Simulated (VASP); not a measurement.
Wanted: the native input for a VASP 6.6.1 run.

```yaml
Task: single point
Functional: PBE
Potentials_or_basis: VASP PAW PBE potentials, release 64 (Mn_pv)
Cutoff: 520 eV
k_mesh: 20 × 20 × 18
Occupations: gaussian, width 0.1 eV
Spin: no spin polarisation
Dipole_correction: no
Further_INCAR_settings: ALGO = Normal; EDIFF = 1e-07; NBANDS = 20
```

The structure of Mn lies in POSCAR:

```
Mn
1.0
    2.4776009527      0.0000000000      0.0000000000
    0.0000000000      2.4776009527      0.0000000000
    0.0000000000      0.0000000000      3.4999494362
Mn
2
Direct
    0.0000000000      0.5000000000      0.2499983731
    0.5000000000      0.0000000000      0.7500016269
```

The cell was generated, and may not be a known phase.

The input as run:

INCAR

```
ALGO     = Normal         # electronic algorithm
EDIFF    = 1E-7           # SCF threshold, eV
ENCUT    = 520            # plane-wave cutoff, eV
GGA      = PE             # functional
ISIF     = 2              # what is computed and relaxed
ISMEAR   = 0              # smearing method
LASPH    = True           # aspherical terms in the spheres
LCHARG   = False          # write CHGCAR
LREAL    = False          # projectors in reciprocal space
LWAVE    = False          # write WAVECAR
NBANDS   = 20             # bands
NELM     = 100            # most SCF steps
PREC     = Accurate       # precision mode
SIGMA    = 0.1            # smearing width, eV
```

KPOINTS

```
k-points
0
Gamma
  20 20 18
```

Potentials or basis: VASP PAW PBE potentials, release 64 (Mn_pv).

Launch:

```console
$ cat potpaw_PBE.64/Mn_pv/POTCAR > POTCAR
$ mpirun -np 1 vasp_std > vasp.out
```

Results of the run:

The pressure is -0.1 GPa and the band gap on the k mesh is zero (bands 13 and 14 overlap by 2.93 eV).

Caveat: the run has no spin polarisation.

Run time: 5.4 min on 1 thread of AMD EPYC 7R43 64-Core Processor (Zen 3) (shared host), peak memory 0.27 GiB.
